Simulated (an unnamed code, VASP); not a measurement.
# Two plane-wave programs on Cu2Os

```
Cu Os
1.0
    -1.29123    1.29123    5.78830
     1.29123   -1.29123    5.78830
     1.29123    1.29123   -5.78830
Cu Os
2 1
Direct
  0.66983 0.66983 0.00000
  0.33017 0.33017 0.00000
  0.00000 0.00000 0.00000
```

Alike in both runs: functional PBE; k mesh 8 × 8 × 8; occupations gaussian, width 0.1 eV; no spin polarisation.

The unnamed code relaxed the structure, and its values are those at the end. VASP's run is a single point on that final structure, the one shown.

|  | VASP | unnamed code |
| --- | --- | --- |
| version | VASP 6.6.1 | unnamed code |
| potentials or method | VASP PAW PBE potentials, release 64 (Cu_sv_GW, Os_sv_GW) | scalar-relativistic, plane waves, PAW |
| plane-wave cutoff (eV) | 820 | 420 |
| valence electrons in the cell | 54 | 54 |

VASP gave:

- gap on the k mesh at the Fermi level (eV): none
- pressure (GPa): -0.6
- rms of the force components (eV/Å): 0.005

Q: Estimate the unnamed code's values.

A: gap on the k mesh at the Fermi level (eV): none; pressure (GPa): 0.1; rms of the force components (eV/Å): 0.003.

A gap of «none» marks a metal or a gap that the smearing closes. The functional is the same, so the differences come from potentials, cutoffs and numerics.

The k mesh is coarse, so the values compare programs but aren't converged. Spin-orbit coupling is off throughout.

How long it took:

|  | unnamed code | VASP |
| --- | --- | --- |
| wall time | 97 s | not given |
| run on | 1 thread | 1 core |
| processor | Arm Neoverse V1 | AMD EPYC 9R45 (Zen 5) |
| launch command | `dft run input.yaml --threads 1 --pin off --max-ram 2560MiB --backend cpu --events-out ev --progress --plain --runs-dir out` | `mpirun -np 1 vasp_std > vasp.out` |

Each time is that of a single run on a host shared with other jobs, which can slow it. The unnamed code's time covers its whole relaxation, of 21 steps. The unnamed code was a development build. These times show the scale of the cost.
